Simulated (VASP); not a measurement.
# C in VASP: single point with PBEsol

Aim: the single point of C with PBEsol.

Everything below comes from runs of VASP 6.6.1. Logs are shortened: lines on timing, memory, paths and dates and some standing lists are left out, and cuts for length are marked.

## Step 1: The cell of the first run

The cell holds a slab with vacuum, 8 atoms: a = 2.459 Å, b = 3.868 Å, c = 23.964 Å, α = 90.00°, β = 90.00°, γ = 108.53°.

## Step 2: Single point, PBEsol

Input file INCAR:

```
PREC = Accurate
ENCUT = 520
EDIFF = 1E-7
ISMEAR = 0
SIGMA = 0.05
LREAL = False
LASPH = True
NELM = 100
ALGO = Normal
ISIF = 2
LWAVE = False
LCHARG = False
LDIPOL = True
IDIPOL = 3
DIPOL = 0.5 0.5 0.500
GGA = PS
ISYM = 0
NBANDS = 26
```

Input file KPOINTS:

```
regular mesh
0
Gamma
  12 8 1
```

Input file POSCAR:

```
C
1.0
    2.4589102516      0.0000000000      0.0000000000
   -1.2294551258      3.6674497090      0.0000000000
    0.0000000000      0.0000000000     23.9639274759
C
8
Direct
    0.7967867866      0.5935735732      0.3546997882
    0.3155952840      0.6311905680      0.3837555834
    0.3529778219      0.7059556438      0.4418813310
    0.8717863193      0.7435726386      0.4709371262
    0.9114590475      0.8229167302      0.5294957345
    0.4314731978      0.8629455113      0.5578911201
    0.4746415151      0.9492814399      0.6178463417
    0.9937938435      0.9875859175      0.6430381249
```

Potentials or basis: VASP PAW PBE potentials, release 64 (C).

Command:

```console
$ cat potpaw_PBE.64/C/POTCAR > POTCAR
$ mpirun -np 1 vasp_std > vasp.out
```

OUTCAR:

```text
PREC = Accurate
   ENCUT = 520
   EDIFF = 1E-7
   ISMEAR = 0
   LREAL = False
   LASPH = True
   NELM = 100
   ISIF = 2
   GGA = PS
   ISYM = 0

 ion  position               nearest neighbor table
   1  0.797  0.594  0.355-   2 1.42   2 1.42
   2  0.316  0.631  0.384-   3 1.42   1 1.42   1 1.42
   3  0.353  0.706  0.442-   2 1.42   4 1.42   4 1.42
   4  0.872  0.744  0.471-   3 1.42   3 1.42   5 1.43
   5  0.911  0.823  0.529-   6 1.41   6 1.41   4 1.43
   6  0.431  0.863  0.558-   5 1.41   5 1.41   7 1.47
   7  0.475  0.949  0.618-   8 1.38   8 1.38   6 1.47
   8  0.994  0.988  0.643-   7 1.38   7 1.38

IMPORTANT INFORMATION: All symmetrisations will be switched off!
NOSYMM: (Re-)initialisation of all symmetry stuff for point group C_1.

----------------------------------------------------------------------------------------

                                     Primitive cell

  volume of cell :     216.1050

  direct lattice vectors                    reciprocal lattice vectors
     2.458910252  0.000000000  0.000000000     0.406684221  0.136334521  0.000000000
    -1.229455126  3.667449709  0.000000000     0.000000000  0.272669042  0.000000000
     0.000000000  0.000000000 23.963927476     0.000000000  0.000000000  0.041729387

  length of vectors
     2.458910252  3.868041788 23.963927476     0.428927916  0.272669042  0.041729387

  position of ions in fractional coordinates (direct lattice)
     0.796786787  0.593573573  0.354699788
     0.315595284  0.631190568  0.383755583
     0.352977822  0.705955644  0.441881331
     0.871786319  0.743572639  0.470937126
     0.911459048  0.822916730  0.529495735
     0.431473198  0.862945511  0.557891120
     0.474641515  0.949281440  0.617846342
     0.993793844  0.987585917  0.643038125

  ion indices of the primitive-cell ions
   primitive index   ion index
                 1           1
                 2           2
                 3           3
                 4           4
                 5           5
                 6           6
                 7           7
                 8           8

----------------------------------------------------------------------------------------

 KPOINTS: regular mesh

Automatic generation of k-mesh.
 Grid dimensions read from file:
 generate k-points for:   12    8    1

 Generating k-lattice:

  Cartesian coordinates                     Fractional coordinates (reciprocal lattice)
     0.033890352  0.011361210  0.000000000     0.083333333  0.000000000  0.000000000
     0.000000000  0.034083630  0.000000000     0.000000000  0.125000000  0.000000000
     0.000000000  0.000000000  0.041729387     0.000000000  0.000000000  1.000000000

  Length of vectors
     0.035743993  0.034083630  0.041729387

  Shift w.r.t. Gamma in fractional coordinates (k-lattice)
     0.000000000  0.000000000  0.000000000

 -----------------------------------------------------------------------------
|                                                                             |
|           W    W    AA    RRRRR   N    N  II  N    N   GGGG   !!!           |
|           W    W   A  A   R    R  NN   N  II  NN   N  G    G  !!!           |
|           W    W  A    A  R    R  N N  N  II  N N  N  G       !!!           |
|           W WW W  AAAAAA  RRRRR   N  N N  II  N  N N  G  GGG   !            |
|           WW  WW  A    A  R   R   N   NN  II  N   NN  G    G                |
|           W    W  A    A  R    R  N    N  II  N    N   GGGG   !!!           |
|                                                                             |
|     Your reciprocal lattice and k-lattice belong to different lattice       |
|     classes:                                                                |
|                                                                             |
|        The reciprocal lattice is base centered orthorhombic,                |
|        whereas your k-lattice is simple monoclinic.                         |
|                                                                             |
|     Results are often still useful ...                                      |
|                                                                             |
 -----------------------------------------------------------------------------

 WARNING: IBZKPT: internal override: KBLOWUP is changed to .FALSE.
      ... skipping the blow-up phase ...

 Subroutine IBZKPT returns following result:
 ===========================================

 Found     50 irreducible k-points:

 Following reciprocal coordinates:
            Coordinates               Weight
  0.000000  0.000000  0.000000      1.000000
  0.083333  0.000000  0.000000      2.000000
  0.166667  0.000000  0.000000      2.000000
  0.250000  0.000000  0.000000      2.000000
  0.333333  0.000000  0.000000      2.000000
  0.416667  0.000000  0.000000      2.000000
[... 16 lines left out ...]
  0.250000  0.250000  0.000000      2.000000
  0.333333  0.250000  0.000000      2.000000
 [... further k-points ...]
   k-points           NKPTS =     50   k-points in BZ     NKDIM =     50   number of bands    NBANDS=     26
   number of dos      NEDOS =    301   number of ions     NIONS =      8
   total plane-waves  NPLWV =  97200
   dimension x,y,z NGX =    18 NGY =   30 NGZ =  180
   dimension x,y,z NGXF=    36 NGYF=   60 NGZF=  360
   ions per type =               8
   NGX,Y,Z   is equivalent  to a cutoff of  12.17, 12.89, 12.49 a.u.
   NGXF,Y,Z  is equivalent  to a cutoff of  24.34, 25.79, 24.97 a.u.
 SYSTEM =  unknown system
   PREC   = accura    normal or accurate (medium, high low for compatibility)
   ISTART =      0    job   : 0-new  1-cont  2-samecut
   ICHARG =      2    charge: 1-file 2-atom 10-const
   ISPIN  =      1    spin polarized calculation?
   LNONCOLLINEAR =      F non collinear calculations
   LSORBIT =      F    spin-orbit coupling
   LASPH  =      T    aspherical Exc in radial PAW
   ENCUT  =  520.0 eV  38.22 Ry    6.18 a.u.   4.57  7.19 44.56*2*pi/ulx,y,z
   NELM   =    100;   NELMIN=  2; NELMDL= -5     # of ELM steps
   EDIFF  = 0.1E-06   stopping-criterion for ELM
   LREAL  =      F    real-space projection
   EDIFFG = 0.1E-05   stopping-criterion for IOM
   NSW    =      0    number of steps for IOM
   IBRION =     -1    ionic relax: 0-MD 1-quasi-New 2-CG
   NFREE  =      0    steps in history (QN), initial steepest desc. (CG)
   ISIF   =      2    stress and relaxation
   ISYM   =      0    0-nonsym 1-usesym 2-fastsym
   POTIM  = 0.5000    time-step for ionic-motion
   TEBEG  =    0.0;   TEEND  =   0.0 temperature during run
   PSTRESS=    0.0 pullay stress
   NELECT =      32.0000    total number of electrons
   NUPDOWN=      -1.0000    fix difference up-down
   EMIN   =  10.00;   EMAX   =-10.00  energy-range for DOS
   EFERMI =   0.00;   METHOD = LEGACY
   ISMEAR =     0;   SIGMA  =   0.05  broadening in eV -4-tet -1-fermi 0-gaus
   EFERMI_NEDOS =   21; number of points for ismear=-14 and -15
   IALGO  =     38    algorithm
   IMIX   =      4    mixing-type and parameters
     AMIX     =   0.40;   BMIX     =  1.00
     AMIX_MAG =   1.60;   BMIX_MAG =  1.00
  volume/ion in A,a.u.               =      27.01       182.29
  Fermi-wavevector in a.u.,A,eV,Ry     =   0.866104  1.636699 10.206214  0.750136
  Thomas-Fermi vector in A             =   1.984444
   LORBIT       =      0    0 simple, 1 ext, 2 COOP (PROOUT), +10 PAW based schemes
   GGA     = PS    functional components
   LHFCALC =     F    Hartree Fock is set to
   AEXX    =    0.0000 exact exchange contribution
   IVDW    =     0    specifies the selected vdW correction
   LEPSILON=     F    determine dielectric tensor
   LRPA    =     F    only Hartree local field effects (RPA)
 non-spin polarized calculation
 Gauss-broadening in eV      SIGMA  =   0.05
  energy-cutoff  :      520.00
  volume of cell :      216.11
 maximum number of plane-waves:      5901
   NGX =  9   NGY = 15   NGZ = 89

 dipolmoment           0.000000      0.000000      0.007773 electrons x Angstroem

 number of electron      32.0000001 magnetization

 dipolmoment           0.000000      0.000000     -0.026810 electrons x Angstroem

 Free energy of the ion-electron system (eV)
  ---------------------------------------------------
  ext. energy  EPLUGINS =         0.00000000
  ---------------------------------------------------
  free energy    TOTEN  =       -70.29191788 eV

  energy without entropy =      -70.28521889  energy(sigma->0) =      -70.28856838

 E-fermi :  -2.8964     XC(G=0):  -4.1608

 val. band max:       -2.9222866519   @ k =  -0.0833   0.2500   0.0000
 cond. band min:      -2.8861685413   @ k =  -0.1667   0.1250   0.0000
 fundamental gap:      0.0361181105
 Fermi energy:        -2.8963834028

 k-point     1 :       0.0000    0.0000    0.0000
  band No.  band energies     occupation
      1     -22.1104      2.00000
      2     -21.0558      2.00000
      3     -19.4484      2.00000
      4     -17.5375      2.00000
      5     -14.0793      2.00000
      6     -11.0590      2.00000
[... 18 lines left out ...]
     25       4.7271      0.00000
     26       4.9302      0.00000

 k-point     2 :       0.0833    0.0000    0.0000
  band No.  band energies     occupation
      1     -21.9840      2.00000
      2     -20.9319      2.00000
      3     -19.3296      2.00000
      4     -17.4282      2.00000
      5     -13.9872      2.00000
      6     -11.0107      2.00000
[... 18 lines left out ...]
     25       4.9263      0.00000
[... 608 lines left out ...]
     25       6.5832      0.00000
     26       6.7665      0.00000

 k-point    24 :       0.3333    0.2500    0.0000
  band No.  band energies     occupation
      1     -20.0179      2.00000
      2     -19.0198      2.00000
      3     -17.5278      2.00000
      4     -15.7603      2.00000
      5     -14.6606      2.00000
      6     -13.6644      2.00000
[... 18 lines left out ...]
     25       7.5161      0.00000
     26       7.6742      0.00000

 [... further k-points ...]

------------------------ aborting loop because EDIFF is reached ----------------------------------------

 vacuum level on the upper side and lower side of the slab       (xc-potential included)        -0.340         0.187

  FORCE on cell =-STRESS in cart. coord.  units (eV):
  Direction    XX          YY          ZZ          XY          YZ          ZX
  --------------------------------------------------------------------------------------
  -------------------------------------------------------------------------------------
  Total        1.9707422     -0.1310614      0.2729227     -0.0003983      0.1392897      0.0000117
  in kB       14.6108528     -0.9716737      2.0234170     -0.0029529      1.0326775      0.0000865
  external PRESSURE =       5.2208654 kB  Pullay stress =       0.0000000 kB

 VOLUME and BASIS-vectors are now :
 -----------------------------------------------------------------------------
  energy-cutoff  :      520.00
  volume of cell :      216.11
      direct lattice vectors                 reciprocal lattice vectors
     2.458910252  0.000000000  0.000000000     0.406684221  0.136334521  0.000000000
    -1.229455126  3.667449709  0.000000000     0.000000000  0.272669042  0.000000000
     0.000000000  0.000000000 23.963927476     0.000000000  0.000000000  0.041729387

 POSITION                                       TOTAL-FORCE (eV/Angst)
 -----------------------------------------------------------------------------------
      1.22946      2.17690      8.50000        -0.000148      0.352581      1.879138
     -0.00000      2.31486      9.19629         0.000214     -0.576718     -2.965023
     -0.00000      2.58906     10.58921        -0.000089      0.219864      1.240783
      1.22946      2.72702     11.28550         0.000216     -0.014390     -0.213372
      1.22946      3.01801     12.68880        -0.000200      0.001001     -0.003521
      0.00000      3.16481     13.36926         0.000010     -0.000277      0.012341
      0.00000      3.48144     14.80602         0.000154      0.005006     -0.002232
      1.22946      3.62192     15.40972        -0.000157      0.012932      0.051886
 -----------------------------------------------------------------------------------
    total drift:                               -0.000254     -0.000114     -0.000085

  FREE ENERGIE OF THE ION-ELECTRON SYSTEM (eV)
  ---------------------------------------------------
  free  energy   TOTEN  =       -70.2919178751 eV

  energy  without entropy=      -70.2852188898  energy(sigma->0) =      -70.28856838

 vacuum level on the upper side and lower side of the slab         3.259         3.794
```

Wall time 8.5 min (1 thread of Intel Xeon Platinum 8259CL at 2.50GHz (Skylake/Cascade Lake), shared host); peak memory 0.4 GiB.

Results:

```
Free energy            : -70.2919 eV
Largest force          : 3.021 eV/Å
Band gap on the k mesh : zero (bands 16 and 17 overlap by 0.36 eV)
```

Forces in eV/Å, atoms in the order of the input:
```
C    0.000  0.353  1.879
C    0.000 -0.577 -2.965
C    0.000  0.220  1.241
C    0.000 -0.014 -0.213
C    0.000  0.001 -0.004
C    0.000  0.000  0.012
C    0.000  0.005 -0.002
C    0.000  0.013  0.052
```

Caveat: the PAW data sets were made with another functional, which shifts forces and pressure a little.

The gap in the log of VASP goes by the Fermi energy; the results here count the filled bands.